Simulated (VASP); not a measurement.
# SbTePd: single point with HSE06

Crystal: SbTePd.

```
Sb Te Pd
1.0
     6.83576    0.00000    0.00000
     0.36944    5.38653    3.55012
    -1.06389   -0.91720    3.55012
Sb Te Pd
2 2 2
Direct
  0.75337 0.51507 0.61913
  0.24663 0.48493 0.38087
  0.09445 0.25352 0.92048
  0.90555 0.74648 0.07952
  0.63647 0.20036 0.21804
  0.36353 0.79964 0.78196
```

| Quantity | Value |
| --- | --- |
| Program | VASP 6.6.1 |
| Task | single point |
| Functional | HSE06 |
| Potentials or basis | VASP PAW PBE potentials, release 64 (Sb, Te, Pd) |
| Cutoff | 520 eV |
| k mesh | 2 × 2 × 3 |
| Occupations | fermi-dirac, width 0.1 eV |
| Spin | collinear spin |
| Starting moments | [0.0, 0.0, 0.0, 0.0, 1.0, 1.0] μB |
| Dipole correction | no |
| Grid for exact exchange (PRECFOCK) | Fast |
| Further INCAR settings | ALGO = Normal; EDIFF = 1e-07; NBANDS = 34 |
| Share of exact exchange | 0.25 |
| Screening parameter | 0.2079 1/Å |

| Item | Value |
| --- | --- |
| Pressure | 11.2 GPa |
| Largest force | 4.839 eV/Å |
| Band gap on the k mesh | 0.43 eV (least direct gap 0.54 eV) |
| Net moment | 0.00 μB per cell |
| Valence electrons inside the program's atomic spheres | Sb 2.69; Te 3.61; Pd 9.27 |

Forces in eV/Å, atoms in the order of the input:
```
Sb  -4.478 -0.718 -1.547
Sb   4.478  0.718  1.547
Te   0.689 -4.717 -0.830
Te  -0.689  4.717  0.830
Pd   0.258  0.405  0.094
Pd  -0.258 -0.405 -0.094
```

Stress tensor (GPa, compression positive):
```
10.37 -2.61 -1.05
-2.61 11.79 -0.65
-1.05 -0.65 11.34
```

Levels at points of the mesh, in eV from the valence-band top:
Spin up:
| k point | band 17 | band 18 | band 19 | band 20 | band 21 | band 22 | band 23 | band 24 | band 25 | band 26 |
| --- | --- | --- | --- | --- | --- | --- | --- | --- | --- | --- |
| (0.00, 0.00, 0.00) | -1.81 | -1.50 | -1.21 | -0.59 | -0.09 | 1.41 | 1.66 | 1.90 | 2.09 | 4.33 |
| (0.50, 0.00, 0.00) | -1.73 | -1.71 | -1.54 | -1.52 | -0.11 | 0.43 | 1.89 | 2.41 | 3.34 | 4.02 |
| (0.00, 0.50, 0.00) | -1.88 | -1.61 | -1.60 | -1.22 | -0.30 | 0.85 | 2.16 | 2.25 | 3.76 | 4.45 |
| (0.50, 0.50, 0.00) | -1.77 | -1.75 | -1.52 | -1.49 | 0.00 | 1.02 | 1.39 | 2.82 | 2.86 | 3.99 |
Spin down:
```csv
k point,band 17,band 18,band 19,band 20,band 21,band 22,band 23,band 24,band 25,band 26
"(0.00, 0.00, 0.00)",-1.81,-1.50,-1.21,-0.59,-0.09,1.41,1.66,1.90,2.09,4.33
"(0.50, 0.00, 0.00)",-1.73,-1.71,-1.54,-1.52,-0.11,0.43,1.89,2.41,3.34,4.02
"(0.00, 0.50, 0.00)",-1.88,-1.61,-1.60,-1.22,-0.30,0.85,2.16,2.25,3.76,4.45
"(0.50, 0.50, 0.00)",-1.77,-1.75,-1.52,-1.49,0.00,1.02,1.39,2.82,2.86,3.99
```

Wall time 43 min on 1 thread of Intel(R) Xeon(R) Platinum 8259CL CPU @ 2.50GHz (Skylake/Cascade Lake), on a shared host, peak memory 0.49 GiB.

Caveat: the k points lie up to 0.60 Å⁻¹ apart; the PAW data sets were made with another functional, which shifts forces and pressure a little; spin-orbit coupling is left out, which moves the levels of the heavy elements. A k mesh can miss the band edges.
